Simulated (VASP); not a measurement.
# MnO2 (fluorite type) (Fm-3m) in VASP: notebook

MnO2 (fluorite type) is run at these levels: PBE; tasks: single point.

Everything below comes from runs of VASP 6.6.1. Logs are shortened: lines on timing, memory, paths and dates and some standing lists are left out, and cuts for length are marked.

## 1. The cell of the first run

It takes space group Fm-3m (No. 225, cubic). The conventional cell has a = 4.557 Å, b = 4.557 Å, c = 4.557 Å, α = 90.00°, β = 90.00°, γ = 90.00°. Within 2.6 Å of Mn (site symmetry m-3m) lie 8 O at 1.97 Å. O (site symmetry -43m) has 4 Mn at 1.97 Å and 6 O at 2.28 Å within 2.6 Å.

## 2. Single point, PBE

Input file INCAR:

```
ALGO = Normal
EDIFF = 1E-7
ENCUT = 520
GGA = PE
ISIF = 2
ISMEAR = -1
LASPH = True
LCHARG = False
LREAL = False
LWAVE = False
NBANDS = 20
NELM = 80
PREC = Accurate
SIGMA = 0.06122561905347299
```

Input file KPOINTS:

```
k-points
0
Gamma
  14 14 14
```

Input file POSCAR:

```
MnO2
1.0
    0.0000000000      2.2786777431      2.2786777431
    2.2786777431      0.0000000000      2.2786777431
    2.2786777431      2.2786777431      0.0000000000
Mn O
1 2
Direct
    0.0000000000      0.0000000000      0.0000000000
    0.2500000000      0.2500000000      0.2500000000
    0.7500000000      0.7500000000      0.7500000000
```

Potentials or basis: VASP PAW PBE potentials, release 64 (Mn_pv, O).

The run is started by

```sh
$ cat potpaw_PBE.64/Mn_pv/POTCAR potpaw_PBE.64/O/POTCAR > POTCAR
$ mpirun -np 1 vasp_std > vasp.out
```

OUTCAR:

```text
EDIFF = 1E-7
   ENCUT = 520
   GGA = PE
   ISIF = 2
   ISMEAR = -1
   LASPH = True
   LREAL = False
   NELM = 80
   PREC = Accurate

 ion  position               nearest neighbor table
   1  0.000  0.000  0.000-   2 1.97   3 1.97   3 1.97   3 1.97   3 1.97   2 1.97   2 1.97   2 1.97

   2  0.250  0.250  0.250-   1 1.97   1 1.97   1 1.97   1 1.97
   3  0.750  0.750  0.750-   1 1.97   1 1.97   1 1.97   1 1.97

  LATTYP: Found a face centered cubic cell.
 ALAT       =     4.5573554862

  Lattice vectors:

 A1 = (   0.0000000000,   2.2786777431,   2.2786777431)
 A2 = (   2.2786777431,   0.0000000000,   2.2786777431)
 A3 = (   2.2786777431,   2.2786777431,   0.0000000000)

Analysis of symmetry for initial positions (statically):
=====================================================================
 Subroutine PRICEL returns:
 Original cell was already a primitive cell.

 Routine SETGRP: Setting up the symmetry group for a
 face centered cubic supercell.

 Subroutine GETGRP returns: Found 48 space group operations
 (whereof 48 operations were pure point group operations)
 out of a pool of 48 trial point group operations.

The static configuration has the point symmetry O_h .

Analysis of symmetry for dynamics (positions and initial velocities):
=====================================================================
 Subroutine PRICEL returns:
 Original cell was already a primitive cell.

 Routine SETGRP: Setting up the symmetry group for a
 face centered cubic supercell.

 Subroutine GETGRP returns: Found 48 space group operations
 (whereof 48 operations were pure point group operations)
 out of a pool of 48 trial point group operations.

The dynamic configuration has the point symmetry O_h .

 Subroutine INISYM returns: Found 48 space group operations
 (whereof 48 operations are pure point group operations),
 and found     1 'primitive' translations

----------------------------------------------------------------------------------------

                                     Primitive cell

  volume of cell :      23.6635

  direct lattice vectors                    reciprocal lattice vectors
     0.000000000  2.278677743  2.278677743    -0.219425499  0.219425499  0.219425499
     2.278677743  0.000000000  2.278677743     0.219425499 -0.219425499  0.219425499
     2.278677743  2.278677743  0.000000000     0.219425499  0.219425499 -0.219425499

  length of vectors
     3.222536969  3.222536969  3.222536969     0.380056112  0.380056112  0.380056112

  position of ions in fractional coordinates (direct lattice)
     0.000000000  0.000000000  0.000000000
     0.250000000  0.250000000  0.250000000
     0.750000000  0.750000000  0.750000000

  ion indices of the primitive-cell ions
   primitive index   ion index
                 1           1
                 2           2
                 3           3

----------------------------------------------------------------------------------------

 KPOINTS: k-points

Automatic generation of k-mesh.
 Grid dimensions read from file:
 generate k-points for:   14   14   14

 Generating k-lattice:

  Cartesian coordinates                     Fractional coordinates (reciprocal lattice)
    -0.015673250  0.015673250  0.015673250     0.071428571  0.000000000  0.000000000
     0.015673250 -0.015673250  0.015673250     0.000000000  0.071428571  0.000000000
     0.015673250  0.015673250 -0.015673250     0.000000000  0.000000000  0.071428571

  Length of vectors
     0.027146865  0.027146865  0.027146865

  Shift w.r.t. Gamma in fractional coordinates (k-lattice)
     0.000000000  0.000000000  0.000000000

 Subroutine IBZKPT returns following result:
 ===========================================

 Found    104 irreducible k-points:

 Following reciprocal coordinates:
            Coordinates               Weight
  0.000000  0.000000  0.000000      1.000000
  0.071429  0.000000  0.000000      8.000000
  0.142857  0.000000  0.000000      8.000000
  0.214286  0.000000  0.000000      8.000000
  0.285714  0.000000  0.000000      8.000000
  0.357143  0.000000  0.000000      8.000000
[... 16 lines left out ...]
  0.214286  0.142857  0.000000     24.000000
  0.285714  0.142857  0.000000     24.000000
 [... further k-points ...]
   k-points           NKPTS =    104   k-points in BZ     NKDIM =    104   number of bands    NBANDS=     20
   number of dos      NEDOS =    301   number of ions     NIONS =      3
   total plane-waves  NPLWV =  13824
   dimension x,y,z NGX =    24 NGY =   24 NGZ =   24
   dimension x,y,z NGXF=    48 NGYF=   48 NGZF=   48
   ions per type =               1   2
   NGX,Y,Z   is equivalent  to a cutoff of  12.38, 12.38, 12.38 a.u.
   NGXF,Y,Z  is equivalent  to a cutoff of  24.76, 24.76, 24.76 a.u.
 SYSTEM =  unknown system
   PREC   = accura    normal or accurate (medium, high low for compatibility)
   ISTART =      0    job   : 0-new  1-cont  2-samecut
   ICHARG =      2    charge: 1-file 2-atom 10-const
   ISPIN  =      1    spin polarized calculation?
   LNONCOLLINEAR =      F non collinear calculations
   LSORBIT =      F    spin-orbit coupling
   LASPH  =      T    aspherical Exc in radial PAW
   ENCUT  =  520.0 eV  38.22 Ry    6.18 a.u.   5.99  5.99  5.99*2*pi/ulx,y,z
   NELM   =     80;   NELMIN=  2; NELMDL= -5     # of ELM steps
   EDIFF  = 0.1E-06   stopping-criterion for ELM
   LREAL  =      F    real-space projection
   EDIFFG = 0.1E-05   stopping-criterion for IOM
   NSW    =      0    number of steps for IOM
   IBRION =     -1    ionic relax: 0-MD 1-quasi-New 2-CG
   NFREE  =      0    steps in history (QN), initial steepest desc. (CG)
   ISIF   =      2    stress and relaxation
   ISYM   =      2    0-nonsym 1-usesym 2-fastsym
   POTIM  = 0.5000    time-step for ionic-motion
   TEBEG  =    0.0;   TEEND  =   0.0 temperature during run
   PSTRESS=    0.0 pullay stress
   NELECT =      25.0000    total number of electrons
   NUPDOWN=      -1.0000    fix difference up-down
   EMIN   =  10.00;   EMAX   =-10.00  energy-range for DOS
   EFERMI =   0.00;   METHOD = LEGACY
   ISMEAR =    -1;   SIGMA  =   0.06  broadening in eV -4-tet -1-fermi 0-gaus
   EFERMI_NEDOS =   21; number of points for ismear=-14 and -15
   IALGO  =     38    algorithm
   IMIX   =      4    mixing-type and parameters
     AMIX     =   0.40;   BMIX     =  1.00
     AMIX_MAG =   1.60;   BMIX_MAG =  1.00
  volume/ion in A,a.u.               =       7.89        53.23
  Fermi-wavevector in a.u.,A,eV,Ry     =   1.667357  3.150848 37.825275  2.780079
  Thomas-Fermi vector in A             =   2.753393
   LORBIT       =      0    0 simple, 1 ext, 2 COOP (PROOUT), +10 PAW based schemes
   GGA     = PE    functional components
   LHFCALC =     F    Hartree Fock is set to
   AEXX    =    0.0000 exact exchange contribution
   IVDW    =     0    specifies the selected vdW correction
   LEPSILON=     F    determine dielectric tensor
   LRPA    =     F    only Hartree local field effects (RPA)
 non-spin polarized calculation
  energy-cutoff  :      520.00
  volume of cell :       23.66
 maximum number of plane-waves:       648
   NGX = 11   NGY = 11   NGZ = 11

 number of electron      25.0000024 magnetization

 Free energy of the ion-electron system (eV)
  ---------------------------------------------------
  ext. energy  EPLUGINS =         0.00000000
  ---------------------------------------------------
  free energy    TOTEN  =       -22.08453983 eV

  energy without entropy =      -22.02779926  energy(sigma->0) =      -22.05616955

 E-fermi :   7.7088     XC(G=0): -13.1355

 val. band max:        7.7080604046   @ k =   0.2143   0.1429   0.0714
 cond. band min:       7.7118016869   @ k =  -0.2857   0.3571   0.0714
 fundamental gap:      0.0037412823
 Fermi energy:         7.7088158381

 k-point     1 :       0.0000    0.0000    0.0000
  band No.  band energies     occupation
      1     -40.8792      2.00000
      2     -40.8792      2.00000
      3     -40.8792      2.00000
      4     -13.7707      2.00000
      5      -8.5403      2.00000
      6       0.5546      2.00000
[... 12 lines left out ...]
     19      21.5459      0.00000
     20      21.5459      0.00000

 k-point     2 :       0.0714    0.0000    0.0000
  band No.  band energies     occupation
      1     -40.8828      2.00000
      2     -40.8797      2.00000
      3     -40.8797      2.00000
      4     -13.7044      2.00000
      5      -8.6418      2.00000
      6       0.6028      2.00000
[... 12 lines left out ...]
     19      21.7270      0.00000
     20      21.7270      0.00000

 k-point     3 :       0.1429    0.0000    0.0000
  band No.  band energies     occupation
      1     -40.8928      2.00000
      2     -40.8812      2.00000
      3     -40.8812      2.00000
      4     -13.5087      2.00000
      5      -8.9204      2.00000
      6       0.7417      2.00000
[... 12 lines left out ...]
     19      22.2548      0.00000
     20      22.2548      0.00000

 k-point     4 :       0.2143    0.0000    0.0000
  band No.  band energies     occupation
      1     -40.9073      2.00000
      2     -40.8832      2.00000
      3     -40.8832      2.00000
      4     -13.1994      2.00000
      5      -9.3172      2.00000
      6       0.9537      2.00000
[... 12 lines left out ...]
     19      23.0861      0.00000
     20      23.0861      0.00000

 k-point     5 :       0.2857    0.0000    0.0000
  band No.  band energies     occupation
      1     -40.9232      2.00000
      2     -40.8855      2.00000
      3     -40.8855      2.00000
      4     -12.8010      2.00000
      5      -9.7752      2.00000
      6       1.2072      2.00000
[... 12 lines left out ...]
     19      24.1553      0.00000
     20      24.1553      0.00000
[... 353 lines left out ...]
      6       0.6032      2.00000
[... 12 lines left out ...]
     19      21.9434      0.00000
     20      22.1701      0.00000

 k-point    22 :       0.1429    0.1429    0.0000
  band No.  band energies     occupation
      1     -40.8931      2.00000
      2     -40.8839      2.00000
      3     -40.8839      2.00000
      4     -13.4232      2.00000
      5      -9.0163      2.00000
      6       0.6709      2.00000
[... 12 lines left out ...]
     19      22.7640      0.00000
     20      22.7640      0.00000

 k-point    23 :       0.2143    0.1429    0.0000
  band No.  band energies     occupation
      1     -40.9026      2.00000
      2     -40.8863      2.00000
      3     -40.8859      2.00000
      4     -13.1979      2.00000
      5      -9.2814      2.00000
      6       0.7724      2.00000
[... 12 lines left out ...]
     19      23.3664      0.00000
     20      23.4502      0.00000

 k-point    24 :       0.2857    0.1429    0.0000
  band No.  band energies     occupation
      1     -40.9155      2.00000
      2     -40.8888      2.00000
      3     -40.8885      2.00000
      4     -12.8727      2.00000
      5      -9.6356      2.00000
      6       0.9453      2.00000
[... 12 lines left out ...]
     19      24.0514      0.00000
     20      24.3481      0.00000

 [... further k-points ...]

------------------------ aborting loop because EDIFF is reached ----------------------------------------

  FORCE on cell =-STRESS in cart. coord.  units (eV):
  Direction    XX          YY          ZZ          XY          YZ          ZX
  --------------------------------------------------------------------------------------
  -------------------------------------------------------------------------------------
  Total        2.0008303      2.0008303      2.0008303     -0.0000000      0.0000000     -0.0000000
  in kB      135.4696822    135.4696822    135.4696822     -0.0000000      0.0000000     -0.0000000
  external PRESSURE =     135.4696822 kB  Pullay stress =       0.0000000 kB

 VOLUME and BASIS-vectors are now :
 -----------------------------------------------------------------------------
  energy-cutoff  :      520.00
  volume of cell :       23.66
      direct lattice vectors                 reciprocal lattice vectors
     0.000000000  2.278677743  2.278677743    -0.219425499  0.219425499  0.219425499
     2.278677743  0.000000000  2.278677743     0.219425499 -0.219425499  0.219425499
     2.278677743  2.278677743  0.000000000     0.219425499  0.219425499 -0.219425499

 POSITION                                       TOTAL-FORCE (eV/Angst)
 -----------------------------------------------------------------------------------
      0.00000      0.00000      0.00000         0.000000     -0.000000     -0.000000
      1.13934      1.13934      1.13934        -0.000000     -0.000000     -0.000000
      3.41802      3.41802      3.41802         0.000000      0.000000      0.000000
 -----------------------------------------------------------------------------------
    total drift:                               -0.000000      0.000000      0.000000

  FREE ENERGIE OF THE ION-ELECTRON SYSTEM (eV)
  ---------------------------------------------------
  free  energy   TOTEN  =       -22.0845398303 eV

  energy  without entropy=      -22.0277992647  energy(sigma->0) =      -22.05616955
```

Wall time 26 s (1 thread of Intel Xeon Platinum 8559C (Emerald Rapids), shared host); peak memory 0.17 GiB.

What came out:

```yaml
Free_energy: -22.0845 eV
Pressure: 13.5 GPa
```

Levels at points of the mesh, in eV from the Fermi level:
```csv
k point,band 10,band 11,band 12,band 13,band 14,band 15,band 16,band 17
"(0.00, 0.00, 0.00)",-1.40,-1.40,-0.87,-0.87,3.20,3.20,3.20,8.50
"(0.50, 0.00, 0.00)",-3.54,-3.54,-0.61,-0.61,0.76,2.97,2.97,11.26
"(0.50, 0.50, 0.00)",-3.12,-0.36,-0.23,-0.17,0.80,2.55,2.55,11.30
```

Caveat: an odd number of electrons without spin polarisation forces a metal; a magnetic or distorted state may lie lower; the run has no spin polarisation; semilocal functionals often make such compounds metallic where correlation or magnetic order opens a gap, which also shifts bond lengths. With open d or f shells a metallic result of PBE can be an artefact of self-interaction; +U or a hybrid may open a gap.

## 3. Single point, PBE

This run uses another cell than the first one, of 8.05 Å³/atom, 1.021 times its volume.

Input file INCAR:

```
ALGO     = Normal         # electronic algorithm
EDIFF    = 1E-6           # SCF threshold, eV
ENCUT    = 520            # plane-wave cutoff, eV
GGA      = PE             # functional
ISIF     = 2              # what is computed and relaxed
ISMEAR   = -1             # smearing method
LASPH    = True           # aspherical terms in the spheres
LCHARG   = False          # write CHGCAR
LREAL    = False          # projectors in reciprocal space
LWAVE    = False          # write WAVECAR
NBANDS   = 20             # bands
NELM     = 80             # most SCF steps
PREC     = Accurate       # precision mode
SIGMA    = 0.06122561905347299 # smearing width, eV
```

KPOINTS is that of step 2.

Input file POSCAR:

```
MnO2
1.0
    0.0000000000      2.2943932587      2.2943932587
    2.2943932587      0.0000000000      2.2943932587
    2.2943932587      2.2943932587      0.0000000000
Mn O
1 2
Direct
    0.0000000000      0.0000000000      0.0000000000
    0.2500000000      0.2500000000      0.2500000000
    0.7500000000      0.7500000000      0.7500000000
```

Potentials or basis: VASP PAW PBE potentials, release 64 (Mn_pv, O).

The run is started by

```sh
$ cat potpaw_PBE.64/Mn_pv/POTCAR potpaw_PBE.64/O/POTCAR > POTCAR
$ mpirun -np 1 vasp_std > vasp.out
```

Wall time 27 s (1 thread of Intel Xeon Platinum 8559C (Emerald Rapids), shared host); peak memory 0.16 GiB.

It converged, with:

```
Free energy : -22.1168 eV
Pressure    : 6.9 GPa
```

Levels at points of the mesh, in eV from the Fermi level:
```csv
k point,band 9,band 10,band 11,band 12,band 13,band 14,band 15,band 16,band 17,band 18
"(0.00, 0.00, 0.00)",-1.36,-1.36,-1.36,-0.84,-0.84,3.11,3.11,3.11,8.31,13.74
"(0.50, 0.00, 0.00)",-4.10,-3.46,-3.46,-0.59,-0.59,0.71,2.88,2.88,11.19,14.26
"(0.50, 0.50, 0.00)",-3.04,-3.04,-0.35,-0.22,-0.16,0.75,2.48,2.48,11.24,14.71
```

Caveat: an odd number of electrons without spin polarisation forces a metal; a magnetic or distorted state may lie lower; the run has no spin polarisation; semilocal functionals often make such compounds metallic where correlation or magnetic order opens a gap, which also shifts bond lengths. Spin polarisation is off, so any magnetic state and its effect on volume and gap are missing.
